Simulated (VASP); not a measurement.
# Al2ZnO4 (P1) in VASP: single point with HSE06

Aim: the single point of Al2ZnO4 with HSE06.

Everything below comes from runs of VASP 6.6.1. Logs are shortened: lines on timing, memory, paths and dates and some standing lists are left out, and cuts for length are marked.

## 1. The cell of the first run

The typed cell holds 56 atoms: a = 8.090 Å, b = 8.090 Å, c = 8.090 Å, α = 90.00°, β = 90.00°, γ = 90.00°.

## 2. Single point, HSE06

The input, POSCAR:

```
Al2ZnO4
1.0
    8.0904200000      0.0000000000      0.0000000000
    0.0000000000      8.0904200000      0.0000000000
    0.0000000000      0.0000000000      8.0904200000
Zn Al O
8 16 32
Direct
    0.8747990000      0.3753000000      0.3745970000
    0.3746550000      0.8752770000      0.3746610000
    0.3747210000      0.3752770000      0.8747050000
    0.1247700000      0.1255070000      0.1247840000
    0.8746270000      0.8753490000      0.8746650000
    0.6248390000      0.6254310000      0.1248670000
    0.6249130000      0.1252770000      0.6247520000
    0.1249540000      0.6253370000      0.6248590000
    0.4996860000      0.0003360000      0.9998000000
    0.7497860000      0.2503030000      0.9998000000
    0.7497870000      0.0002540000      0.2497480000
    0.9996080000      0.5004920000      0.9996670000
    0.2497680000      0.7503820000      0.9997510000
    0.9997450000      0.0003760000      0.4998040000
    0.4997280000      0.5003760000      0.4996700000
    0.2497900000      0.2503470000      0.4997620000
    0.2497170000      0.5002390000      0.2496250000
    0.4998310000      0.2503370000      0.2498300000
    0.7498820000      0.7502360000      0.4997520000
    0.2497500000      0.0004090000      0.7497800000
    0.7497150000      0.5002200000      0.7496980000
    0.9998540000      0.7504030000      0.2496930000
    0.9997250000      0.2503610000      0.7497470000
    0.4998480000      0.7503520000      0.7497380000
    0.5136410000      0.0141820000      0.2359350000
    0.7357780000      0.2363490000      0.2358360000
    0.5136420000      0.2365530000      0.0136990000
    0.7359030000      0.0142540000      0.0137260000
    0.0136320000      0.5143380000      0.2358680000
    0.2358240000      0.7363770000      0.2357140000
    0.0135920000      0.7366000000      0.0136290000
    0.2357820000      0.5142670000      0.0136240000
    0.0136440000      0.0143260000      0.7359390000
    0.2357940000      0.2364280000      0.7358280000
    0.0136300000      0.2365800000      0.5136340000
    0.2358430000      0.0143000000      0.5136810000
    0.2637020000      0.2643330000      0.2637360000
    0.4858040000      0.4864140000      0.2635560000
    0.4859000000      0.2641460000      0.4858530000
    0.2636500000      0.4864610000      0.4858060000
    0.5136320000      0.5142550000      0.7358870000
    0.7357920000      0.7363460000      0.7358030000
    0.5136440000      0.7365280000      0.5136110000
    0.7358470000      0.5141340000      0.5136680000
    0.7638100000      0.7642670000      0.2637690000
    0.9859200000      0.9864450000      0.2636340000
    0.9859460000      0.7641530000      0.4858890000
    0.7636670000      0.9864260000      0.4858450000
    0.7636670000      0.2642550000      0.7637890000
    0.9857850000      0.4864650000      0.7635670000
    0.9858470000      0.2642850000      0.9859100000
    0.7635590000      0.4863980000      0.9858360000
    0.2637110000      0.7643530000      0.7637760000
    0.4858390000      0.9865400000      0.7636740000
    0.4858770000      0.7641930000      0.9858360000
    0.2635410000      0.9864790000      0.9858480000
```

The input, INCAR.step1:

```
SYSTEM = Al2ZnO4
PREC = Accurate ; ENCUT = 520
EDIFF = 1E-5 ; ISMEAR = -1
SIGMA = 0.05 ; LREAL = Auto
LASPH = .True. ; NELM = 120
ALGO = Normal ; ISIF = 2
LWAVE = .True. ; NBANDS = 202
GGA = PE ; GGA_COMPAT = .False.
```

The input, INCAR.step2:

```
SYSTEM = Al2ZnO4
PREC = Accurate ; ENCUT = 520
EDIFF = 1E-6 ; ISMEAR = -1
SIGMA = 0.05 ; LREAL = Auto
LASPH = .True. ; NELM = 120
ALGO = Normal ; ISIF = 2
LWAVE = .False. ; LCHARG = .True.
GGA = PE ; LHFCALC = .True.
HFSCREEN = 0.2079 ; PRECFOCK = Fast
LELF = .True. ; LVHAR = .True.
NBANDS = 202 ; ISTART = 1
GGA_COMPAT = .False.
```

The input, KPOINTS:

```
regular mesh
0
Gamma
  1 1 1
  0 0 0
```

Potentials or basis: VASP PAW PBE potentials, release 64 (Zn, Al, O).

Run with:

```console
$ cat potpaw_PBE.64/Zn/POTCAR potpaw_PBE.64/Al/POTCAR potpaw_PBE.64/O/POTCAR > POTCAR
$ cp INCAR.step1 INCAR
$ mpirun -np 1 vasp_gam > vasp.out
$ cp INCAR.step2 INCAR
$ mpirun -np 1 vasp_gam > vasp.out
```

OUTCAR:

```text
SYSTEM = Al2ZnO4
   PREC = Accurate
   ENCUT = 520
   EDIFF = 1E-6
   ISMEAR = -1
   LREAL = Auto
   LASPH = .True.
   NELM = 120
   ISIF = 2
   GGA = PE
   LHFCALC = .True.
   HFSCREEN = 0.2079
   PRECFOCK = Fast
   ISTART = 1

 ion  position               nearest neighbor table
   1  0.875  0.375  0.375-  35 1.95  29 1.95  26 1.95  44 1.95
   2  0.375  0.875  0.375-  25 1.95  30 1.95  43 1.95  36 1.95
   3  0.375  0.375  0.875-  27 1.95  34 1.95  41 1.95  32 1.95
   4  0.125  0.126  0.125-  51 1.95  37 1.95  56 1.95  46 1.95
   5  0.875  0.875  0.875-  31 1.95  28 1.95  42 1.95  33 1.95
   6  0.625  0.625  0.125-  45 1.95  38 1.95  55 1.95  52 1.95
   7  0.625  0.125  0.625-  48 1.95  54 1.95  49 1.95  39 1.95
   8  0.125  0.625  0.625-  40 1.95  53 1.95  50 1.95  47 1.95
   9  0.500  0.000  1.000-  54 1.92  25 1.92  55 1.92  56 1.92  28 1.92  27 1.92  13 2.86  20 2.86
                            18 2.86  24 2.86  11 2.86  10 2.86
  10  0.750  0.250  1.000-  49 1.92  26 1.92  28 1.92  51 1.92  52 1.92  27 1.92  18 2.86  23 2.86
                            11 2.86  12 2.86  21 2.86   9 2.86
  11  0.750  0.000  0.250-  45 1.92  28 1.92  48 1.92  26 1.92  46 1.92  25 1.92  22 2.86  10 2.86
                            14 2.86  19 2.86  18 2.86   9 2.86
  12  1.000  0.500  1.000-  52 1.92  50 1.92  31 1.92  32 1.92  51 1.92  29 1.92  21 2.86  22 2.86
                            10 2.86  13 2.86  23 2.86  17 2.86
  13  0.250  0.750  1.000-  30 1.92  53 1.92  56 1.92  55 1.92  32 1.92  31 1.92  22 2.86   9 2.86
[... 53 lines left out ...]
  55  0.486  0.764  0.986-  24 1.92  13 1.92   9 1.92   6 1.95
  56  0.264  0.986  0.986-  20 1.92  13 1.92   9 1.92   4 1.95

  LATTYP: Found a simple cubic cell.
 ALAT       =     8.0904200000

  Lattice vectors:

 A1 = (   8.0904200000,   0.0000000000,   0.0000000000)
 A2 = (   0.0000000000,   8.0904200000,   0.0000000000)
 A3 = (   0.0000000000,   0.0000000000,   8.0904200000)

Analysis of symmetry for initial positions (statically):
=====================================================================
 Subroutine PRICEL returns:
 Original cell was already a primitive cell.

 Routine SETGRP: Setting up the symmetry group for a
 simple cubic supercell.

 Subroutine GETGRP returns: Found  1 space group operations
 (whereof  1 operations were pure point group operations)
 out of a pool of 48 trial point group operations.

The static configuration has the point symmetry C_1 .

Analysis of symmetry for dynamics (positions and initial velocities):
[... 207 lines left out ...]
   NUPDOWN=      -1.0000    fix difference up-down
   EMIN   =  10.00;   EMAX   =-10.00  energy-range for DOS
   EFERMI =   0.00;   METHOD = LEGACY
   ISMEAR =    -1;   SIGMA  =   0.05  broadening in eV -4-tet -1-fermi 0-gaus
   EFERMI_NEDOS =   21; number of points for ismear=-14 and -15
   IALGO  =     38    algorithm
   IMIX   =      1    mixing-type and parameters
     AMIX     =   0.40;   BMIX     =  1.00
     AMIX_MAG =   1.60;   BMIX_MAG =  1.00
  volume/ion in A,a.u.               =       9.46        63.81
  Fermi-wavevector in a.u.,A,eV,Ry     =   1.406750  2.658372 26.925181  1.978945
  Thomas-Fermi vector in A             =   2.529079
   LORBIT       =      0    0 simple, 1 ext, 2 COOP (PROOUT), +10 PAW based schemes
   GGA     = PE    functional components
   LHFCALC =     T    Hartree Fock is set to
   PRECFOCK=fast      Normal, Fast or Accurate (Low or Medium for compatibility)
   ENCUT4O =  -1.0   cutoff for four orbital integrals eV
   NKREDX  =     1    reduce k-point grid by
   NKREDY  =     1    reduce k-point grid by
   NKREDZ  =     1    reduce k-point grid by
   AEXX    =    0.2500 exact exchange contribution
   HFSCREEN=    0.2079 screening length (either q_TF or 0.3 A-1)
   HFSCREENC=   0.2079 screening length for correlation (either q_TF or 0.3 A-1)
   ENCUTFOCK=  -1.0 apply spherical cutoff to Coloumb kernel
   IVDW    =     0    specifies the selected vdW correction
   LEPSILON=     F    determine dielectric tensor
   LRPA    =     F    only Hartree local field effects (RPA)
 non-spin polarized calculation
  energy-cutoff  :      520.00
  volume of cell :      529.56
 maximum number of plane-waves:      7122
  NGX = 32; NGY = 32; NGZ = 32

 number of electron     336.0000359 magnetization

 Free energy of the ion-electron system (eV)
  ---------------------------------------------------
  ext. energy  EPLUGINS =         0.00000000
  ---------------------------------------------------
  free energy    TOTEN  =      -455.99344812 eV

  energy without entropy =     -455.99344812  energy(sigma->0) =     -455.99344812

 E-fermi :   4.3323     XC(G=0):  -9.3436

 val. band max:        3.0008248367   @ k =   0.0000   0.0000   0.0000
 cond. band min:       8.9869828752   @ k =   0.0000   0.0000   0.0000
 fundamental gap:      5.9861580385
 Fermi energy:         4.3323096999

 k-point     1 :       0.0000    0.0000    0.0000
  band No.  band energies     occupation
      1     -17.6050      2.00000
      2     -16.7753      2.00000
      3     -16.7750      2.00000
      4     -16.7742      2.00000
      5     -16.7733      2.00000
      6     -16.7727      2.00000
[... 172 lines left out ...]
    179      12.7385      0.00000
    180      13.4252      0.00000
 [bands above 180 left out]

------------------------ aborting loop because EDIFF is reached ----------------------------------------

  FORCE on cell =-STRESS in cart. coord.  units (eV):
  Direction    XX          YY          ZZ          XY          YZ          ZX
  --------------------------------------------------------------------------------------
  -------------------------------------------------------------------------------------
  Total       -2.4835922     -2.4860119     -2.4675278      0.0442158      0.0546440      0.0433097
  in kB       -7.5141119     -7.5214327     -7.4655092      0.1337749      0.1653254      0.1310336
  external PRESSURE =      -7.5003513 kB  Pullay stress =       0.0000000 kB

 VOLUME and BASIS-vectors are now :
 -----------------------------------------------------------------------------
  energy-cutoff  :      520.00
  volume of cell :      529.56
      direct lattice vectors                 reciprocal lattice vectors
     8.090420000  0.000000000  0.000000000     0.123602977  0.000000000  0.000000000
     0.000000000  8.090420000  0.000000000     0.000000000  0.123602977  0.000000000
     0.000000000  0.000000000  8.090420000     0.000000000  0.000000000  0.123602977

 POSITION                                       TOTAL-FORCE (eV/Angst)
 -----------------------------------------------------------------------------------
      7.07749      3.03633      3.03065        -0.005423      0.004260      0.005426
      3.03112      7.08136      3.03116        -0.001524      0.003582      0.008179
      3.03165      3.03615      7.07673         0.000565      0.007265      0.005290
      1.00944      1.01540      1.00955         0.000629     -0.007186      0.000956
      7.07610      7.08194      7.07641         0.004304      0.001524      0.001639
      5.05521      5.06000      1.01023        -0.003605     -0.005595     -0.006223
[... 48 lines left out ...]
      3.93095      6.18264      7.97583        -0.157887      0.172140     -0.154675
      2.13216      7.98103      7.97592         0.173379     -0.156276     -0.150050
 -----------------------------------------------------------------------------------
    total drift:                                0.022828     -0.036183      0.027333

  FREE ENERGIE OF THE ION-ELECTRON SYSTEM (eV)
  ---------------------------------------------------
  free  energy   TOTEN  =      -455.9934481182 eV

  energy  without entropy=     -455.9934481182  energy(sigma->0) =     -455.99344812
```

It took 34 min on 1 thread of AMD EPYC 7R13, shared host; peak memory 0.63 GiB.

What came out:

```
Free energy            : -455.9934 eV
Pressure               : -0.8 GPa
Largest force          : 0.288 eV/Å
Band gap on the k mesh : 5.99 eV
```

Forces in eV/Å, atoms in the order of the input:
```
Zn  -0.005  0.004  0.005
Zn  -0.002  0.004  0.008
Zn   0.001  0.007  0.005
Zn   0.001 -0.007  0.001
Zn   0.004  0.002  0.002
Zn  -0.004 -0.006 -0.006
Zn  -0.010  0.006  0.003
Zn  -0.007  0.002 -0.004
Al   0.006  0.007  0.000
Al  -0.006  0.003  0.001
Al   0.000  0.006  0.005
Al   0.007 -0.004  0.004
Al  -0.002 -0.005 -0.003
Al   0.005 -0.005 -0.005
Al   0.000 -0.001  0.007
Al  -0.002  0.001  0.002
Al   0.000  0.010  0.007
Al  -0.006 -0.004 -0.007
Al  -0.006  0.003  0.004
Al   0.002 -0.004  0.001
Al  -0.004  0.005  0.006
Al  -0.003 -0.002  0.010
Al   0.004  0.003  0.004
Al  -0.012  0.001  0.003
O    0.161  0.162 -0.173
O   -0.146 -0.152 -0.151
O    0.158 -0.179  0.160
O   -0.171  0.154  0.154
O    0.157  0.154 -0.171
O   -0.151 -0.151 -0.149
O    0.159 -0.172  0.155
O   -0.162  0.156  0.151
O    0.154  0.154 -0.171
O   -0.155 -0.153 -0.157
O    0.160 -0.175  0.162
O   -0.161  0.152  0.156
O    0.151  0.144  0.149
O   -0.148 -0.152  0.169
O   -0.162  0.174 -0.158
O    0.166 -0.160 -0.155
O    0.158  0.157 -0.172
O   -0.149 -0.150 -0.156
O    0.164 -0.171  0.160
O   -0.164  0.164  0.150
O    0.146  0.150  0.146
O   -0.158 -0.155  0.166
O   -0.162  0.174 -0.160
O    0.169 -0.163 -0.155
O    0.155  0.148  0.144
O   -0.153 -0.158  0.168
O   -0.162  0.167 -0.166
O    0.167 -0.148 -0.152
O    0.154  0.150  0.145
O   -0.152 -0.165  0.163
O   -0.158  0.172 -0.155
O    0.173 -0.156 -0.150
```

Caveat: the k points lie up to 0.78 Å⁻¹ apart; the PAW data sets were made with another functional, which shifts forces and pressure a little; an odd mesh through Γ misses points on the zone boundary, where band edges can lie.
